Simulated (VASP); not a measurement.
# HgS (P3_221) in VASP: further runs

HgS is run at these levels: PBE+D3(BJ); tasks: single point, relaxation of cell and atoms.

All numbers are computed with VASP 6.6.1; they aren't measurements. Logs are shortened: lines on timing, memory, paths and dates and some standing lists are left out, and cuts for length are marked.

### Step 1. The cell of the first run

It takes space group P3_221 (No. 154, trigonal). The conventional cell has a = 4.162 Å, b = 4.162 Å, c = 9.505 Å, α = 90.00°, β = 90.00°, γ = 120.00°. Within 3.3 Å of Hg (site symmetry 2) lie 6 S at 2.40 to 3.28 Å. S (site symmetry 2) has 6 Hg at 2.40 to 3.28 Å within 3.3 Å.

### Step 2. Single point, PBE+D3(BJ)

Input file INCAR:

```
  ALGO = Normal
  EDIFF = 1E-6
  ENCUT = 500
  GGA = PE
  GGA_COMPAT = F
  ISIF = 2
  ISMEAR = 0
  IVDW = 12
  LASPH = T
  LCHARG = F
  LREAL = F
  LWAVE = F
  NBANDS = 36
  NELM = 120
  PREC = Accurate
  SIGMA = 0.02
```

Input file KPOINTS:

```
k-points
0
Gamma
  9 9 4
```

Input file POSCAR:

```
HgS
1.0
    4.1622835539      0.0000000000      0.0000000000
   -2.0811417770      3.6046432954      0.0000000000
    0.0000000000      0.0000000000      9.5048359877
Hg S
3 3
Direct
    0.7136168913      0.0000000000      0.6666666667
    0.0000000000      0.7136168913      0.3333333333
    0.2863831087      0.2863831087      0.0000000000
    0.4986027186      0.0000000000      0.1666666667
    0.0000000000      0.4986027186      0.8333333333
    0.5013972814      0.5013972814      0.5000000000
```

Potentials or basis: VASP PAW PBE potentials, release 64 (Hg, S).

On the command line:

```
$ cat potpaw_PBE.64/Hg/POTCAR potpaw_PBE.64/S/POTCAR > POTCAR
$ mpirun -np 1 vasp_std > vasp.out
```

OUTCAR:

```text
EDIFF = 1E-6
   ENCUT = 500
   GGA = PE
   ISIF = 2
   ISMEAR = 0
   IVDW = 12
   LASPH = T
   LREAL = F
   NELM = 120
   PREC = Accurate
 IVDW          = 12

 ion  position               nearest neighbor table
   1  0.714  0.000  0.667-   5 2.40   6 2.40   5 3.08   6 3.08   5 3.28   6 3.28   3 3.78   2 3.78

   2  0.000  0.714  0.333-   4 2.40   6 2.40   4 3.08   6 3.08   4 3.28   6 3.28   3 3.78   1 3.78

   3  0.286  0.286  0.000-   4 2.40   5 2.40   4 3.08   5 3.08   5 3.28   4 3.28   2 3.78   1 3.78

   4  0.499  0.000  0.167-   2 2.40   3 2.40   2 3.08   3 3.08   2 3.28   3 3.28
   5  0.000  0.499  0.833-   1 2.40   3 2.40   1 3.08   3 3.08   1 3.28   3 3.28
   6  0.501  0.501  0.500-   1 2.40   2 2.40   1 3.08   2 3.08   2 3.28   1 3.28

  LATTYP: Found a hexagonal cell.
 ALAT       =     4.1622835539
 C/A-ratio  =     2.2835628243

  Lattice vectors:

 A1 = (   4.1622835539,   0.0000000000,   0.0000000000)
 A2 = (  -2.0811417770,   3.6046432954,   0.0000000000)
 A3 = (   0.0000000000,   0.0000000000,   9.5048359877)

Analysis of symmetry for initial positions (statically):
=====================================================================
 Subroutine PRICEL returns:
 Original cell was already a primitive cell.

 Routine SETGRP: Setting up the symmetry group for a
 hexagonal supercell.

 Subroutine GETGRP returns: Found  6 space group operations
 (whereof  2 operations were pure point group operations)
 out of a pool of 24 trial point group operations.

The static configuration has the point symmetry C_2 .
 The point group associated with its full space group is D_3 .

Analysis of symmetry for dynamics (positions and initial velocities):
=====================================================================
 Subroutine PRICEL returns:
 Original cell was already a primitive cell.

 Routine SETGRP: Setting up the symmetry group for a
 hexagonal supercell.

 Subroutine GETGRP returns: Found  6 space group operations
 (whereof  2 operations were pure point group operations)
 out of a pool of 24 trial point group operations.

The dynamic configuration has the point symmetry C_2 .
 The point group associated with its full space group is D_3 .

 Subroutine INISYM returns: Found  6 space group operations
 (whereof  2 operations are pure point group operations),
 and found     1 'primitive' translations

----------------------------------------------------------------------------------------

[... 102 lines left out ...]
   EDIFFG = 0.1E-04   stopping-criterion for IOM
   NSW    =      0    number of steps for IOM
   IBRION =     -1    ionic relax: 0-MD 1-quasi-New 2-CG
   NFREE  =      0    steps in history (QN), initial steepest desc. (CG)
   ISIF   =      2    stress and relaxation
   ISYM   =      2    0-nonsym 1-usesym 2-fastsym
   POTIM  = 0.5000    time-step for ionic-motion
   TEBEG  =    0.0;   TEEND  =   0.0 temperature during run
   PSTRESS=    0.0 pullay stress
   NELECT =      54.0000    total number of electrons
   NUPDOWN=      -1.0000    fix difference up-down
   EMIN   =  10.00;   EMAX   =-10.00  energy-range for DOS
   EFERMI =   0.00;   METHOD = LEGACY
   ISMEAR =     0;   SIGMA  =   0.02  broadening in eV -4-tet -1-fermi 0-gaus
   EFERMI_NEDOS =   21; number of points for ismear=-14 and -15
   IALGO  =     38    algorithm
   IMIX   =      4    mixing-type and parameters
     AMIX     =   0.40;   BMIX     =  1.00
     AMIX_MAG =   1.60;   BMIX_MAG =  1.00
  volume/ion in A,a.u.               =      23.77       160.39
  Fermi-wavevector in a.u.,A,eV,Ry     =   1.184386  2.238165 19.085843  1.402770
  Thomas-Fermi vector in A             =   2.320601
   LORBIT       =      0    0 simple, 1 ext, 2 COOP (PROOUT), +10 PAW based schemes
   GGA     = PE    functional components
   LHFCALC =     F    Hartree Fock is set to
   AEXX    =    0.0000 exact exchange contribution
   IVDW    =    12    specifies the selected vdW correction
   LEPSILON=     F    determine dielectric tensor
   LRPA    =     F    only Hartree local field effects (RPA)
 non-spin polarized calculation
 Gauss-broadening in eV      SIGMA  =   0.02
  energy-cutoff  :      500.00
  volume of cell :      142.61
 maximum number of plane-waves:      3658
   NGX = 15   NGY = 15   NGZ = 35

 number of electron      54.0000003 magnetization

 Free energy of the ion-electron system (eV)
  ---------------------------------------------------
  ext. energy  EPLUGINS =         0.00000000
  ---------------------------------------------------
  free energy    TOTEN  =       -13.52108350 eV

  energy without entropy =      -13.52108350  energy(sigma->0) =      -13.52108350

 E-fermi :   2.3288     XC(G=0):  -9.7391

 val. band max:        2.2347656858   @ k =   0.0000   0.1111   0.2500
 cond. band min:       3.5143020893   @ k =   0.0000   0.0000   0.0000
 fundamental gap:      1.2795364036
 Fermi energy:         2.3287786764

 k-point     1 :       0.0000    0.0000    0.0000
  band No.  band energies     occupation
      1     -10.9492      2.00000
      2     -10.0264      2.00000
      3     -10.0264      2.00000
      4      -4.9049      2.00000
      5      -4.9049      2.00000
      6      -4.4921      2.00000
[... 925 lines left out ...]
     35       9.0577      0.00000
     36       9.4396      0.00000

 [... further k-points ...]

------------------------ aborting loop because EDIFF is reached ----------------------------------------

 Edisp (eV)   -2.06428

 E8    (eV) :    -0.8612

  FORCE on cell =-STRESS in cart. coord.  units (eV):
  Direction    XX          YY          ZZ          XY          YZ          ZX
  --------------------------------------------------------------------------------------
  -------------------------------------------------------------------------------------
  Total       0.31535     0.31535     0.42092    -0.00000     0.00000    -0.00000
  in kB       3.54300     3.54300     4.72906    -0.00000     0.00000    -0.00000
  external pressure =        3.94 kB  Pullay stress =        0.00 kB

 VOLUME and BASIS-vectors are now :
 -----------------------------------------------------------------------------
  energy-cutoff  :      500.00
  volume of cell :      142.61
      direct lattice vectors                 reciprocal lattice vectors
     4.162283554  0.000000000  0.000000000     0.240252733  0.138709980  0.000000000
    -2.081141777  3.604643295  0.000000000     0.000000000  0.277419960  0.000000000
     0.000000000  0.000000000  9.504835988     0.000000000  0.000000000  0.105209601

 POSITION                                       TOTAL-FORCE (eV/Angst)
 -----------------------------------------------------------------------------------
      2.97028      0.00000      6.33656        -0.009282     -0.000000      0.000000
     -1.48514      2.57233      3.16828         0.004641     -0.008038     -0.000000
      0.59600      1.03231      0.00000         0.004641      0.008038     -0.000000
      2.07533      0.00000      1.58414         0.069612      0.000000     -0.000000
     -1.03766      1.79728      7.92070        -0.034806      0.060286     -0.000000
      1.04348      1.80736      4.75242        -0.034806     -0.060286     -0.000000
 -----------------------------------------------------------------------------------
    total drift:                                0.000004      0.000006     -0.000000

  FREE ENERGIE OF THE ION-ELECTRON SYSTEM (eV)
  ---------------------------------------------------
  free  energy   TOTEN  =       -15.5853603652 eV

  energy  without entropy=      -15.5853603652  energy(sigma->0) =      -15.58536037
```

Run time: 73 s. Hardware: 1 thread of AMD EPYC 9R45 (Zen 5), shared host; peak memory 0.31 GiB.

Results:

- Free energy: -15.5854 eV
- Pressure: 0.4 GPa
- Largest force: 0.070 eV/Å
- Band gap on the k mesh: 1.28 eV (least direct gap 1.31 eV)
- Dispersion energy per atom: -0.344 eV

Forces on the atoms (eV/Å):
```
Hg  -0.009  0.000  0.000
Hg   0.005 -0.008  0.000
Hg   0.005  0.008  0.000
S    0.070  0.000  0.000
S   -0.035  0.060  0.000
S   -0.035 -0.060  0.000
```

Caveat: spin-orbit coupling is left out, which moves the levels of the heavy elements. A k mesh can miss the band edges.

### Step 3. Relaxation of cell and atoms, PBE+D3(BJ)

This run uses another cell than the first one, of 23.55 Å³/atom.

Input file INCAR:

```
  ALGO = Normal
  EDIFF = 1E-7
  EDIFFG = -0.005
  ENCUT = 500
  GGA = PE
  GGA_COMPAT = False
  IBRION = 2
  ISIF = 3
  ISMEAR = 0
  IVDW = 12
  LASPH = True
  LCHARG = False
  LREAL = False
  LWAVE = False
  NELM = 120
  NELMIN = 4
  NSW = 100
  PREC = Accurate
  SIGMA = 0.02
```

KPOINTS is that of step 2.

Input file POSCAR:

```
HgS
1.0
    4.1450000000      0.0000000000      0.0000000000
   -2.0725000000      3.5896752987      0.0000000000
    0.0000000000      0.0000000000      9.4960000000
Hg S
3 3
Direct
    0.7198000000      0.0000000000      0.6666666667
    0.0000000000      0.7198000000      0.3333333333
    0.2802000000      0.2802000000      0.0000000000
    0.4889000000      0.0000000000      0.1666666667
    0.0000000000      0.4889000000      0.8333333333
    0.5111000000      0.5111000000      0.5000000000
```

Potentials or basis: VASP PAW PBE potentials, release 64 (Hg, S).

On the command line:

```
$ cat potpaw_PBE.64/Hg/POTCAR potpaw_PBE.64/S/POTCAR > POTCAR
$ mpirun -np 1 vasp_std > vasp.out
```

Run time: 15 min. Hardware: 1 thread of AMD EPYC 9R45 (Zen 5), shared host; peak memory 0.33 GiB.

It converged, with:

- Free energy: -15.5863 eV
- Relaxed volume: 23.77 Å³/atom
- Relaxed cell: a = 4.160 Å, b = 4.160 Å, c = 9.518 Å, α = 90.00°, β = 90.00°, γ = 120.00°
- Space group after relaxing (to 0.1 Å): P3_221 (No. 154)
- Energy gained by relaxing: 6.8 meV/atom
- Ionic steps: 19
- Pressure after relaxing: 0.0 GPa
- Band gap on the k mesh: 1.22 eV (least direct gap 1.25 eV)
- Dispersion energy per atom: -0.344 eV

Forces in eV/Å, atoms in the order of the input:
```
Hg  -0.003  0.000  0.000
Hg   0.001 -0.002  0.000
Hg   0.001  0.002  0.000
S    0.001  0.000  0.000
S   -0.001  0.001  0.000
S   -0.001 -0.001  0.000
```

Step by step:
| step | energy change (eV) | largest force (eV/Å) | pressure (GPa) | volume (Å³) |
| --- | --- | --- | --- | --- |
| 1 | 0.0000 | 0.4200 | 2.20 | 141.29 |
| 2 | -0.0223 | 0.1187 | -1.36 | 148.01 |
| 3 | -0.0354 | 0.0746 | -0.11 | 145.39 |
| 4 | -0.0354 | 0.0810 | -0.06 | 145.31 |
| 5 | -0.0363 | 0.0689 | -0.04 | 145.09 |
| 6 | -0.0381 | 0.0328 | 0.01 | 144.43 |
| 7 | -0.0367 | 0.0652 | 0.12 | 143.12 |
| 8 | -0.0384 | 0.0357 | 0.04 | 144.04 |
| 9 | -0.0387 | 0.0333 | -0.10 | 144.18 |
| 10 | -0.0387 | 0.0319 | -0.17 | 144.26 |
| 11 | -0.0388 | 0.0310 | -0.17 | 144.21 |
| 12 | -0.0392 | 0.0282 | -0.16 | 144.07 |
| 13 | -0.0397 | 0.0226 | -0.13 | 143.78 |
| 14 | -0.0405 | 0.0121 | -0.09 | 143.20 |
| 15 | -0.0404 | 0.0083 | 0.02 | 142.05 |
| 16 | -0.0407 | 0.0074 | -0.04 | 142.65 |
| 17 | -0.0408 | 0.0036 | 0.04 | 142.55 |
| 18 | -0.0408 | 0.0028 | 0.04 | 142.56 |
| 19 | -0.0408 | 0.0028 | 0.02 | 142.63 |

Final structure:
```cif
data_structure
_symmetry_space_group_name_H-M 'P 1'
_symmetry_Int_Tables_number 1
_cell_length_a 4.1599
_cell_length_b 4.1599
_cell_length_c 9.5177
_cell_angle_alpha 90.000
_cell_angle_beta 90.000
_cell_angle_gamma 120.000
_cell_volume 142.63
loop_
_atom_site_label
_atom_site_type_symbol
_atom_site_fract_x
_atom_site_fract_y
_atom_site_fract_z
_atom_site_occupancy
Hg1 Hg 0.71028 0.00000 0.66667 1
Hg2 Hg 0.00000 0.71028 0.33333 1
Hg3 Hg 0.28972 0.28972 0.00000 1
S1 S 0.50150 0.00000 0.16667 1
S2 S 0.00000 0.50150 0.83333 1
S3 S 0.49850 0.49850 0.50000 1
```

Levels at points of the mesh, in eV from the valence-band top:
```
           k point  band 23  band 24  band 25  band 26  band 27  band 28  band 29  band 30  band 31  band 32
(0.00, 0.00, 0.00)    -1.38    -1.38    -0.34    -0.03    -0.03     1.22     3.24     3.24     4.88     4.88
(0.00, 0.00, 0.50)    -1.27    -1.27    -0.07    -0.04    -0.04     2.13     2.13     3.07     4.60     5.94
```

Caveat: spin-orbit coupling is left out, which moves the levels of the heavy elements. Zero-point motion and thermal expansion aren't in these numbers.

### Step 4. Single point, PBE+D3(BJ) (25.19 Å³/atom)

This run uses another cell than the first one, of 25.19 Å³/atom.

Input file INCAR:

```
SYSTEM = HgS
PREC = Accurate
ENCUT = 500
EDIFF = 1E-6
ISMEAR = 0
SIGMA = 0.02
LREAL = .FALSE.
LASPH = .TRUE.
NELM = 120
ALGO = Normal
ISIF = 2
LWAVE = .FALSE.
LCHARG = .FALSE.
GGA = PE
IVDW = 12
NBANDS = 36
GGA_COMPAT = .FALSE.
```

Input file KPOINTS:

```
regular mesh
0
G
  9 9 4
  0 0 0
```

Input file POSCAR:

```
HgS
1.0
    4.2653560045      0.0000000000      0.0000000000
   -2.1326780022      3.6939066561      0.0000000000
    0.0000000000      0.0000000000      9.5940780760
Hg S
3 3
Direct
    0.7345397602      0.0000000000      0.6666666667
    0.0000000000      0.7345397602      0.3333333333
    0.2654602398      0.2654602398      0.0000000000
    0.4798643960      0.0000000000      0.1666666667
    0.0000000000      0.4798643960      0.8333333333
    0.5201356040      0.5201356040      0.5000000000
```

On the command line:

```
$ cat potpaw_PBE.64/Hg/POTCAR potpaw_PBE.64/S/POTCAR > POTCAR
$ mpirun -np 1 vasp_std > vasp.out
```

Run time: 89 s. Hardware: 1 thread of AMD EPYC 9R45 (Zen 5), shared host; peak memory 0.33 GiB.

It converged, with:

| Quantity | Value |
| --- | --- |
| Free energy | -15.5594 eV |
| Pressure | -0.7 GPa |
| Largest force | 0.076 eV/Å |
| Band gap on the k mesh | 1.50 eV (least direct gap 1.53 eV) |
| Dispersion energy per atom | -0.323 eV |

Forces in eV/Å, atoms in the order of the input:
```
Hg  -0.008  0.000  0.000
Hg   0.004 -0.007  0.000
Hg   0.004  0.007  0.000
S    0.076  0.000  0.000
S   -0.038  0.066  0.000
S   -0.038 -0.066  0.000
```

Stress tensor (GPa, compression positive):
```
-0.72  0.00  0.00
 0.00 -0.72  0.00
 0.00  0.00 -0.53
```

Levels at points of the mesh, in eV from the valence-band top:
```
           k point  band 25  band 26  band 27  band 28  band 29  band 30
(0.00, 0.00, 0.00)    -0.23    -0.02    -0.02     1.50     3.36     3.36
(0.00, 0.00, 0.50)    -0.07    -0.03    -0.03     2.34     2.34     3.13
```

Caveat: spin-orbit coupling is left out, which moves the levels of the heavy elements. A k mesh can miss the band edges.

### Step 5. The runs side by side

| task | cell | gap on the mesh (eV) | pressure (GPa) | largest force (eV/Å) |
| --- | --- | --- | --- | --- |
| single point | a = 4.162, b = 4.162, c = 9.505 Å, angles 90.0, 90.0, 120.0°, 6 atoms, atomic positions A | 1.28 | 0.4 | 0.07 |
| relaxation of cell and atoms | relaxed from a = 4.145, b = 4.145, c = 9.496 Å, angles 90.0, 90.0, 120.0°, 6 atoms, atomic positions B | 1.22 | 0.0 | - |
| single point | a = 4.265, b = 4.265, c = 9.594 Å, angles 90.0, 90.0, 120.0°, 6 atoms, atomic positions C | 1.50 | -0.7 | 0.08 |

Alike in all rows: level PBE+D3(BJ); potentials or basis VASP PAW PBE potentials, release 64 (Hg, S); no spin polarisation; k mesh 9 × 9 × 4; cutoff (eV) 500; smearing gaussian 0.02 eV.

Caveats: spin-orbit coupling is left out, which moves the levels of the heavy elements.

Absolute energies hang on the potentials; compare differences alone.
